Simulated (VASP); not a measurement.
Input of a VASP 6.6.1 run:

INCAR

```
SYSTEM = BaZrO3
PREC = Accurate
ENCUT = 520
EDIFF = 1E-6
ISMEAR = -1
SIGMA = 0.05
LREAL = .False.
LASPH = .True.
NELM = 120
ALGO = Normal
ISIF = 2
LWAVE = .False.
LCHARG = .True.
GGA = PS
LELF = .True.
LVHAR = .True.
NBANDS = 28
GGA_COMPAT = .False.
```

Contents of KPOINTS:

```
Automatic mesh
0
Gamma
  5 5 4
  0 0 0
```

Contents of POSCAR:

```
BaZrO3
1.0
    4.1221940000      0.0000000000      0.0000000000
    0.0000000000      4.1221940000      0.0000000000
    0.0000000000      0.0000000000      4.2250700000
Ba Zr O
1 1 3
Direct
    0.0000000000      0.0000000000      0.0000000000
    0.5000000000      0.5000000000      0.5000000000
    0.5000000000      0.5000000000      0.0000000000
    0.0000000000      0.5000000000      0.5000000000
    0.5000000000      0.0000000000      0.5000000000
```

Potentials or basis: VASP PAW PBE potentials, release 64 (Ba_sv, Zr_sv, O).

Run with:

```console
$ cat potpaw_PBE.64/Ba_sv/POTCAR potpaw_PBE.64/Zr_sv/POTCAR potpaw_PBE.64/O/POTCAR > POTCAR
$ mpirun -np 1 vasp_std > vasp.out
```

(1) Predict the band gap on the k mesh.

(2) What does it give for the pressure?

## Answers

(1) 3.19 eV (least direct gap 3.29 eV).

(2) 4.4 GPa.

Caveat: the stress differs along the axes, from 0 to 7 GPa; the PAW data sets were made with another functional, which shifts forces and pressure a little; spin-orbit coupling is left out, which moves the levels of the heavy elements.

Timing: the PBEsol single point behind this (5 atoms in its input) took 26 s of wall time on one MPI rank of Intel Xeon 8481C. The host was shared with other jobs, which can slow a run.
